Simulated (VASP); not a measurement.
Write the native input for VASP 6.6.1 that does the following.

- Task: single point
- Functional: PBE
- Dispersion: D3(BJ)
- Potentials or basis: VASP PAW PBE potentials, release 64 (Si, C)
- Cutoff: 520 eV
- k mesh: 6 × 6 × 1
- Occupations: gaussian, width 0.04 eV
- Spin: no spin polarisation
- Dipole correction: yes
- Further INCAR settings: ALGO = Normal; EDIFF = 1e-06; NBANDS = 26; NELMDL = -8

The structure of SiC lies in POSCAR:

```
SiC
1.0
    6.1493320025      2.1301911470      0.0000000000
   -4.9194656494      4.2603821570      0.0000000000
    0.0000000000      0.0000000000     20.9167159500
Si C
4 4
Direct
    0.6666666667      0.3333333333      0.6236797861
    0.6621393757      0.8303667875      0.6227546975
    0.1682274119      0.3378606243      0.6227546975
    0.1696332125      0.8317725881      0.6227546975
    0.8352267414      0.1689126514      0.6285797834
    0.8310873486      0.6663140900      0.6285797834
    0.3336859100      0.1647732586      0.6285797834
    0.3333333333      0.6666666667      0.6360265559
```

These files were run (other wordings do the same):

INCAR

```
  PREC = Accurate
  ENCUT = 520
  EDIFF = 1E-6
  ISMEAR = 0
  SIGMA = 0.04
  LREAL = False
  LASPH = True
  NELM = 120
  ALGO = Normal
  ISIF = 2
  LWAVE = False
  LCHARG = True
  LDIPOL = True
  IDIPOL = 3
  DIPOL = 0.5 0.5 0.627
  GGA = PE
  IVDW = 12
  LELF = True
  LVHAR = True
  LVACPOTAV = True
  NBANDS = 26
  GGA_COMPAT = False
  NELMDL = -8
```

KPOINTS

```
Automatic mesh
0
Gamma
  6 6 1
```

Potentials or basis: VASP PAW PBE potentials, release 64 (Si, C).

The run is started by

```bash
$ cat potpaw_PBE.64/Si/POTCAR potpaw_PBE.64/C/POTCAR > POTCAR
$ mpirun -np 1 vasp_std > vasp.out
```

It gave:

- Largest force: 1.382 eV/Å
- Band gap on the k mesh: 1.96 eV
- Dispersion energy per atom: -0.120 eV

It took 6.5 min on 1 thread of AMD EPYC 7R43 64-Core Processor (Zen 3), on a shared host, peak memory 0.72 GiB.
